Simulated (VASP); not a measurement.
# HfO2 (Fm-3m) in VASP: single point with PBE+D3(BJ)

Aim: the single point of HfO2 with PBE+D3(BJ).

Program: VASP 6.6.1. These are calculated values, not measurements. Logs are shortened: lines on timing, memory, paths and dates and some standing lists are left out, and cuts for length are marked.

## (1) The cell of the first run

The structure is cubic, space group Fm-3m (No. 225). Conventional cell: a = 5.073 Å, b = 5.073 Å, c = 5.073 Å, α = 90.00°, β = 90.00°, γ = 90.00°. Within 2.9 Å of Hf (site symmetry m-3m) lie 8 O at 2.20 Å. Within 2.9 Å of O (site symmetry -43m) lie 4 Hf at 2.20 Å and 6 O at 2.54 Å.

## (2) Single point, PBE+D3(BJ)

Input file INCAR:

```
SYSTEM = HfO2
ALGO = Normal
EDIFF = 1E-6
ENCUT = 600
GGA = PE
GGA_COMPAT = .FALSE.
ISIF = 2
ISMEAR = 0
IVDW = 12
LASPH = .TRUE.
LCHARG = .FALSE.
LREAL = .FALSE.
LWAVE = .FALSE.
NBANDS = 18
NELM = 120
PREC = Accurate
SIGMA = 0.02
```

Input file KPOINTS:

```
k-points
0
G
  8 8 8
  0 0 0
```

Input file POSCAR:

```
HfO2
1.0
    0.0000000000      2.5366838517      2.5366838517
    2.5366838517      0.0000000000      2.5366838517
    2.5366838517      2.5366838517      0.0000000000
Hf O
1 2
Direct
    0.0000000000      0.0000000000      0.0000000000
    0.2500000000      0.2500000000      0.2500000000
    0.7500000000      0.7500000000      0.7500000000
```

Potentials or basis: VASP PAW PBE potentials, release 64 (Hf_pv, O).

Started as:

```
$ cat potpaw_PBE.64/Hf_pv/POTCAR potpaw_PBE.64/O/POTCAR > POTCAR
$ mpirun -np 1 vasp_std > vasp.out
```

OUTCAR:

```text
SYSTEM = HfO2
   EDIFF = 1E-6
   ENCUT = 600
   GGA = PE
   ISIF = 2
   ISMEAR = 0
   IVDW = 12
   LASPH = .TRUE.
   LREAL = .FALSE.
   NELM = 120
   PREC = Accurate
 IVDW          = 12

 ion  position               nearest neighbor table
   1  0.000  0.000  0.000-   2 2.20   3 2.20   3 2.20   3 2.20   3 2.20   2 2.20   2 2.20   2 2.20

   2  0.250  0.250  0.250-   1 2.20   1 2.20   1 2.20   1 2.20
   3  0.750  0.750  0.750-   1 2.20   1 2.20   1 2.20   1 2.20

  LATTYP: Found a face centered cubic cell.
 ALAT       =     5.0733677034

  Lattice vectors:

 A1 = (   0.0000000000,   2.5366838517,   2.5366838517)
 A2 = (   2.5366838517,   0.0000000000,   2.5366838517)
 A3 = (   2.5366838517,   2.5366838517,   0.0000000000)

Analysis of symmetry for initial positions (statically):
=====================================================================
 Subroutine PRICEL returns:
 Original cell was already a primitive cell.

 Routine SETGRP: Setting up the symmetry group for a
 face centered cubic supercell.

 Subroutine GETGRP returns: Found 48 space group operations
 (whereof 48 operations were pure point group operations)
 out of a pool of 48 trial point group operations.

The static configuration has the point symmetry O_h .

Analysis of symmetry for dynamics (positions and initial velocities):
=====================================================================
 Subroutine PRICEL returns:
 Original cell was already a primitive cell.

 Routine SETGRP: Setting up the symmetry group for a
 face centered cubic supercell.

 Subroutine GETGRP returns: Found 48 space group operations
 (whereof 48 operations were pure point group operations)
 out of a pool of 48 trial point group operations.

The dynamic configuration has the point symmetry O_h .

 Subroutine INISYM returns: Found 48 space group operations
 (whereof 48 operations are pure point group operations),
 and found     1 'primitive' translations

----------------------------------------------------------------------------------------

                                     Primitive cell

  volume of cell :      32.6459

  direct lattice vectors                    reciprocal lattice vectors
     0.000000000  2.536683852  2.536683852    -0.197107732  0.197107732  0.197107732
     2.536683852  0.000000000  2.536683852     0.197107732 -0.197107732  0.197107732
     2.536683852  2.536683852  0.000000000     0.197107732  0.197107732 -0.197107732

  length of vectors
     3.587412707  3.587412707  3.587412707     0.341400606  0.341400606  0.341400606

  position of ions in fractional coordinates (direct lattice)
     0.000000000  0.000000000  0.000000000
     0.250000000  0.250000000  0.250000000
     0.750000000  0.750000000  0.750000000

  ion indices of the primitive-cell ions
   primitive index   ion index
                 1           1
                 2           2
                 3           3

----------------------------------------------------------------------------------------

 KPOINTS: k-points

Automatic generation of k-mesh.
 Grid dimensions read from file:
 generate k-points for:    8    8    8

 Generating k-lattice:

  Cartesian coordinates                     Fractional coordinates (reciprocal lattice)
    -0.024638466  0.024638466  0.024638466     0.125000000  0.000000000  0.000000000
     0.024638466 -0.024638466  0.024638466     0.000000000  0.125000000  0.000000000
     0.024638466  0.024638466 -0.024638466     0.000000000  0.000000000  0.125000000

  Length of vectors
     0.042675076  0.042675076  0.042675076

  Shift w.r.t. Gamma in fractional coordinates (k-lattice)
     0.000000000  0.000000000  0.000000000

 Subroutine IBZKPT returns following result:
 ===========================================

 Found     29 irreducible k-points:

 Following reciprocal coordinates:
            Coordinates               Weight
  0.000000  0.000000  0.000000      1.000000
  0.125000  0.000000  0.000000      8.000000
  0.250000  0.000000  0.000000      8.000000
  0.375000  0.000000  0.000000      8.000000
  0.500000  0.000000  0.000000      4.000000
  0.125000  0.125000  0.000000      6.000000
[... 16 lines left out ...]
  0.500000  0.250000  0.125000     48.000000
 -0.375000  0.250000  0.125000     24.000000
 [... further k-points ...]
   k-points           NKPTS =     29   k-points in BZ     NKDIM =     29   number of bands    NBANDS=     18
   number of dos      NEDOS =    301   number of ions     NIONS =      3
   total plane-waves  NPLWV =  27000
   dimension x,y,z NGX =    30 NGY =   30 NGZ =   30
   dimension x,y,z NGXF=    60 NGYF=   60 NGZF=   60
   ions per type =               1   2
   NGX,Y,Z   is equivalent  to a cutoff of  13.90, 13.90, 13.90 a.u.
   NGXF,Y,Z  is equivalent  to a cutoff of  27.80, 27.80, 27.80 a.u.
 SYSTEM =  HfO2
   PREC   = accura    normal or accurate (medium, high low for compatibility)
   ISTART =      0    job   : 0-new  1-cont  2-samecut
   ICHARG =      2    charge: 1-file 2-atom 10-const
   ISPIN  =      1    spin polarized calculation?
   LNONCOLLINEAR =      F non collinear calculations
   LSORBIT =      F    spin-orbit coupling
   LASPH  =      T    aspherical Exc in radial PAW
   ENCUT  =  600.0 eV  44.10 Ry    6.64 a.u.   7.16  7.16  7.16*2*pi/ulx,y,z
   NELM   =    120;   NELMIN=  2; NELMDL= -5     # of ELM steps
   EDIFF  = 0.1E-05   stopping-criterion for ELM
   LREAL  =      F    real-space projection
[... 7 lines left out ...]
   TEBEG  =    0.0;   TEEND  =   0.0 temperature during run
   PSTRESS=    0.0 pullay stress
   NELECT =      22.0000    total number of electrons
   NUPDOWN=      -1.0000    fix difference up-down
   EMIN   =  10.00;   EMAX   =-10.00  energy-range for DOS
   EFERMI =   0.00;   METHOD = LEGACY
   ISMEAR =     0;   SIGMA  =   0.02  broadening in eV -4-tet -1-fermi 0-gaus
   EFERMI_NEDOS =   21; number of points for ismear=-14 and -15
   IALGO  =     38    algorithm
   IMIX   =      4    mixing-type and parameters
     AMIX     =   0.40;   BMIX     =  1.00
     AMIX_MAG =   1.60;   BMIX_MAG =  1.00
  volume/ion in A,a.u.               =      10.88        73.44
  Fermi-wavevector in a.u.,A,eV,Ry     =   1.435289  2.712303 28.028747  2.060055
  Thomas-Fermi vector in A             =   2.554604
   LORBIT       =      0    0 simple, 1 ext, 2 COOP (PROOUT), +10 PAW based schemes
   GGA     = PE    functional components
   LHFCALC =     F    Hartree Fock is set to
   AEXX    =    0.0000 exact exchange contribution
   IVDW    =    12    specifies the selected vdW correction
   LEPSILON=     F    determine dielectric tensor
   LRPA    =     F    only Hartree local field effects (RPA)
 non-spin polarized calculation
 Gauss-broadening in eV      SIGMA  =   0.02
  energy-cutoff  :      600.00
  volume of cell :       32.65
 maximum number of plane-waves:      1106
 NGX is ok and might be reduce to    30
   NGX = 15   NGY = 15   NGZ = 15

 number of electron      21.9999996 magnetization

 Free energy of the ion-electron system (eV)
  ---------------------------------------------------
  ext. energy  EPLUGINS =         0.00000000
  ---------------------------------------------------
  free energy    TOTEN  =       -30.25371920 eV

  energy without entropy =      -30.25371920  energy(sigma->0) =      -30.25371920

 E-fermi :   4.4642     XC(G=0): -11.8277

 val. band max:        4.2598043948   @ k =   0.5000   0.5000   0.0000
 cond. band min:       8.0575532400   @ k =   0.5000   0.5000   0.0000
 fundamental gap:      3.7977488452
 Fermi energy:         4.4642088607

 k-point     1 :       0.0000    0.0000    0.0000
  band No.  band energies     occupation
      1     -25.4353      2.00000
      2     -25.4353      2.00000
      3     -25.4353      2.00000
      4     -14.4588      2.00000
      5     -11.4369      2.00000
      6      -1.0699      2.00000
[... 10 lines left out ...]
     17      14.6570      0.00000
     18      17.7973      0.00000

 k-point     2 :       0.1250    0.0000    0.0000
  band No.  band energies     occupation
      1     -25.5020      2.00000
      2     -25.4425      2.00000
      3     -25.4425      2.00000
      4     -14.2519      2.00000
      5     -11.6054      2.00000
      6      -0.9198      2.00000
[... 10 lines left out ...]
     17      14.3935      0.00000
     18      17.7097      0.00000

 k-point     3 :       0.2500    0.0000    0.0000
  band No.  band energies     occupation
      1     -25.6571      2.00000
      2     -25.4600      2.00000
      3     -25.4600      2.00000
      4     -13.7615      2.00000
      5     -11.9462      2.00000
      6      -0.5484      2.00000
[... 10 lines left out ...]
     17      13.9194      0.00000
     18      16.9077      0.00000

 k-point     4 :       0.3750    0.0000    0.0000
  band No.  band energies     occupation
      1     -25.8042      2.00000
      2     -25.4774      2.00000
      3     -25.4774      2.00000
      4     -13.3405      2.00000
      5     -12.1425      2.00000
      6      -0.1787      2.00000
[... 375 lines left out ...]
      4     -13.3407      2.00000
      5     -12.2010      2.00000
      6      -0.5498      2.00000
[... 10 lines left out ...]
     17      14.1042      0.00000
     18      17.4490      0.00000

 k-point    23 :       0.5000    0.2500    0.1250
  band No.  band energies     occupation
      1     -25.7763      2.00000
      2     -25.5855      2.00000
      3     -25.5021      2.00000
      4     -12.9580      2.00000
      5     -12.3538      2.00000
      6      -0.5528      2.00000
[... 10 lines left out ...]
     17      15.0228      0.00000
     18      17.3017      0.00000

 k-point    24 :      -0.3750    0.2500    0.1250
  band No.  band energies     occupation
      1     -25.8045      2.00000
      2     -25.6073      2.00000
      3     -25.5119      2.00000
      4     -12.8736      2.00000
      5     -12.3262      2.00000
      6      -0.5562      2.00000
[... 10 lines left out ...]
     17      15.2381      0.00000
     18      17.2954      0.00000

 [... further k-points ...]

------------------------ aborting loop because EDIFF is reached ----------------------------------------

 Edisp (eV)   -0.71712

 E8    (eV) :    -0.3132

  FORCE on cell =-STRESS in cart. coord.  units (eV):
  Direction    XX          YY          ZZ          XY          YZ          ZX
  --------------------------------------------------------------------------------------
  -------------------------------------------------------------------------------------
  Total      -0.83298    -0.83298    -0.83298    -0.00000     0.00000     0.00000
  in kB     -40.88026   -40.88026   -40.88026    -0.00000     0.00000     0.00000
  external pressure =      -40.88 kB  Pullay stress =        0.00 kB

 VOLUME and BASIS-vectors are now :
 -----------------------------------------------------------------------------
  energy-cutoff  :      600.00
  volume of cell :       32.65
      direct lattice vectors                 reciprocal lattice vectors
     0.000000000  2.536683852  2.536683852    -0.197107732  0.197107732  0.197107732
     2.536683852  0.000000000  2.536683852     0.197107732 -0.197107732  0.197107732
     2.536683852  2.536683852  0.000000000     0.197107732  0.197107732 -0.197107732

 POSITION                                       TOTAL-FORCE (eV/Angst)
 -----------------------------------------------------------------------------------
      0.00000      0.00000      0.00000        -0.000000     -0.000000     -0.000000
      1.26834      1.26834      1.26834        -0.000000     -0.000000     -0.000000
      3.80503      3.80503      3.80503         0.000000      0.000000      0.000000
 -----------------------------------------------------------------------------------
    total drift:                                0.000000     -0.000000      0.000000

  FREE ENERGIE OF THE ION-ELECTRON SYSTEM (eV)
  ---------------------------------------------------
  free  energy   TOTEN  =       -30.9708440464 eV

  energy  without entropy=      -30.9708440464  energy(sigma->0) =      -30.97084405
```

It took 13 s on 1 thread of AMD EPYC 9R45 (Zen 5), shared host; peak memory 0.15 GiB.

Results:

```yaml
Free_energy: -30.9708 eV
Pressure: -4.1 GPa
Band_gap_on_the_k_mesh: 3.80 eV
Dispersion_energy_per_atom: -0.239 eV
```

Caveat: the cell stands under tension; spin-orbit coupling is left out, which moves the levels of the heavy elements.
